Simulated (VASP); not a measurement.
Write the native input for VASP 6.6.1 that does the following.

- Task: single point
- Functional: PBE
- Potentials or basis: VASP PAW PBE potentials, release 64 (Pb_d)
- Cutoff: 500 eV
- k mesh: 14 × 14 × 14
- Occupations: gaussian, width 0.1 eV
- Spin: no spin polarisation
- Dipole correction: no
- Further INCAR settings: ALGO = Normal; EDIFF = 1e-06; NBANDS = 13

The structure of Pb lies in POSCAR:

```
Pb
1.0
    0.0000000000      2.4425617489      2.4425617489
    2.4425617489      0.0000000000      2.4425617489
    2.4425617489      2.4425617489      0.0000000000
Pb
1
Direct
    0.0000000000      0.0000000000      0.0000000000
```

These files were run (other wordings do the same):

INCAR

```
SYSTEM = Pb
  PREC = Accurate
  ENCUT = 500
  EDIFF = 1E-6
  ISMEAR = 0
  SIGMA = 0.1
  LREAL = .FALSE.
  LASPH = .TRUE.
  NELM = 120
  ALGO = Normal
  ISIF = 2
  LWAVE = .FALSE.
  LCHARG = .FALSE.
  GGA = PE
  NBANDS = 13
  GGA_COMPAT = .FALSE.
```

KPOINTS

```
Automatic mesh
0
G
  14 14 14
  0 0 0
```

Potentials or basis: VASP PAW PBE potentials, release 64 (Pb_d).

Run with:

```console
$ cat potpaw_PBE.64/Pb_d/POTCAR > POTCAR
$ mpirun -np 1 vasp_std > vasp.out
```

Results of the run:

```json
{
  "Pressure": "4.6 GPa",
  "Band gap on the k mesh": "zero (bands 7 and 8 overlap by 9.37 eV)"
}
```

Caveat: the cell stands under pressure; spin-orbit coupling is left out, which moves the levels of the heavy elements.

Run time: 23 s on 1 thread of Intel(R) Xeon(R) Processor (Emerald Rapids), on a shared host, peak memory 0.18 GiB.
